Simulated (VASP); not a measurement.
Here is a VASP 6.6.1 calculation.

INCAR

```
  PREC = Accurate
  ENCUT = 520
  EDIFF = 1E-7
  ISMEAR = -1
  SIGMA = 0.05
  LREAL = False
  LASPH = True
  NELM = 60
  ALGO = Normal
  ISIF = 2
  LWAVE = False
  LCHARG = False
  GGA = CA
  NBANDS = 12
```

The input KPOINTS:

```
regular mesh
0
Gamma
  11 11 11
```

Contents of POSCAR:

```
As
1.0
    1.8798040563      1.0853053779      3.3294910118
   -1.8798040563      1.0853053779      3.3294910118
    0.0000000000     -2.1706107559      3.3294910118
As
2
Direct
    0.7695103584      0.7695103584      0.7695103584
    0.2304896416      0.2304896416      0.2304896416
```

Potentials or basis: VASP PAW LDA potentials, release 64 (As).

The run is started by

```sh
$ cat potpaw_LDA.64/As/POTCAR > POTCAR
$ mpirun -np 1 vasp_std > vasp.out
```

Task: What does it give for the largest force?

Result: 0.065 eV/Å.

Task: Estimate the pressure.

Result: 0.5 GPa.

Task: What does it give for the band gap on the k mesh?

Result: Zero (bands 5 and 6 overlap by 0.22 eV).

Stress tensor (GPa, compression positive):
```
0.52 0.00 0.00
0.00 0.52 0.00
0.00 0.00 0.33
```

Run time: the LDA single point behind this (2 atoms in its input) needed 23 s on one MPI rank of Intel Xeon 6975P-C (Granite Rapids). The host was shared with other jobs, which can slow a run.
